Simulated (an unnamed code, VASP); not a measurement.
# S in VASP and in the unnamed code

```
S
1.0
     5.58652    0.00556   -0.03254
     0.00556    5.54150    0.11356
    -0.01690    0.05899    2.93749
S
4
Cartesian
  5.0219 4.8381 1.6616
  0.6482 0.7905 1.3958
  2.2001 3.4617 0.0703
  3.2970 2.0629 -0.0282
```

Change from the starting cell: all atoms moved at random, cell strained at random.

Alike in both runs: task single point; functional PBE; k mesh 8 × 8 × 12; occupations gaussian, width 0.1 eV; no spin polarisation.

```csv
,VASP,unnamed code
version,VASP 6.6.1,unnamed code
potentials or method,"VASP PAW PBE potentials, release 64 (S)","scalar-relativistic, plane waves, PAW"
plane-wave cutoff (eV),520,420
valence electrons in the cell,24,24
```

```csv
,VASP,unnamed code,unnamed code less VASP
gap on the k mesh at the Fermi level (eV),none,none,-
pressure (GPa),4.8,5.6,+0.74
"traceless stress, the component that is largest in VASP (GPa)",-8.06,-8.37,-0.317
rms of the force components (eV/Å),1.777,1.930,+0.1523
```

Atom by atom the forces differ by 0.195 eV/Å (rms over components). A gap of «none» marks a metal or a gap that the smearing closes. The functional is the same, so the differences come from potentials, cutoffs and numerics.

How long it took:

|  | VASP | unnamed code |
| --- | --- | --- |
| wall time | not given | 92 s |
| run on | 1 core | 1 thread |
| processor | Intel Xeon Platinum 8259CL (Skylake/Cascade Lake) | not recorded |
| launch command | `mpirun -np 1 vasp_std > vasp.out` | `dft run input.yaml --threads 1 --pin off --max-ram 1331MiB --backend cpu --events-out ev --progress --plain --runs-dir out` |

Each time is that of a single run on a shared host, so it is rough. A time includes anything else that the run computed. The unnamed code was a development build.
